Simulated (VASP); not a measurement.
Wanted: the native input for a VASP 6.6.1 run.

* Task: relaxation of cell and atoms
* Functional: PBEsol
* Potentials or basis: VASP PAW PBE potentials, release 64 (Cu)
* Cutoff: 600 eV
* k mesh: 11 × 11 × 11
* Occupations: fermi-dirac, width 0.05 eV
* Spin: no spin polarisation
* Target pressure: 20 GPa
* Dipole correction: no
* Further INCAR settings: ALGO = Fast; EDIFF = 1e-06; IBRION = 2; EDIFFG = -0.01; NSW = 60; ISIF = 3

The structure of Cu lies in POSCAR:

```
Cu
1.0
    1.2184636900     -3.9763780104      0.0000000000
    1.2184636900      3.9763780104      0.0000000000
    0.0000000000      0.0000000000      2.4754955235
Cu
2
Direct
    0.8661333500      0.1338666500      0.7500000000
    0.1338666500      0.8661333500      0.2500000000
```

These files were run (other wordings do the same):

INCAR

```
SYSTEM = Cu
PREC = Accurate
ENCUT = 600
EDIFF = 1E-6
ISMEAR = -1
SIGMA = 0.05
LREAL = .False.
LASPH = .True.
NELM = 60
ALGO = Fast
ISIF = 3
LWAVE = .False.
LCHARG = .False.
GGA = PS
IBRION = 2
NSW = 60
EDIFFG = -0.01
PSTRESS = 200.0
```

KPOINTS

```
regular mesh
0
Gamma
  11 11 11
  0 0 0
```

Potentials or basis: VASP PAW PBE potentials, release 64 (Cu).

Command:

```console
$ cat potpaw_PBE.64/Cu/POTCAR > POTCAR
$ mpirun -np 1 vasp_std > vasp.out
```

It gave:

The relaxed volume is 10.74 Å³/atom, the relaxed cell is a = 4.004 Å, b = 4.004 Å, c = 2.396 Å, α = 90.00°, β = 90.00°, γ = 145.99° and the space group after relaxing (to 0.1 Å) is Cmcm (No. 63). The energy change on relaxing (the run minimises the enthalpy) is +66.5 meV/atom. The ionic steps are 5 and the pressure after relaxing is 20.0 GPa. The largest force after relaxing is 0.004 eV/Å and the band gap on the k mesh is zero (bands 11 and 12 overlap by 5.73 eV).

Caveat: the cell is relaxed towards a set pressure, so the run minimises the enthalpy, not the energy; the PAW data sets were made with another functional, which shifts forces and pressure a little.

Run time: 5.5 min on 1 thread of Intel(R) Xeon(R) Platinum 8488C (Sapphire Rapids) (shared host), peak memory 0.24 GiB.
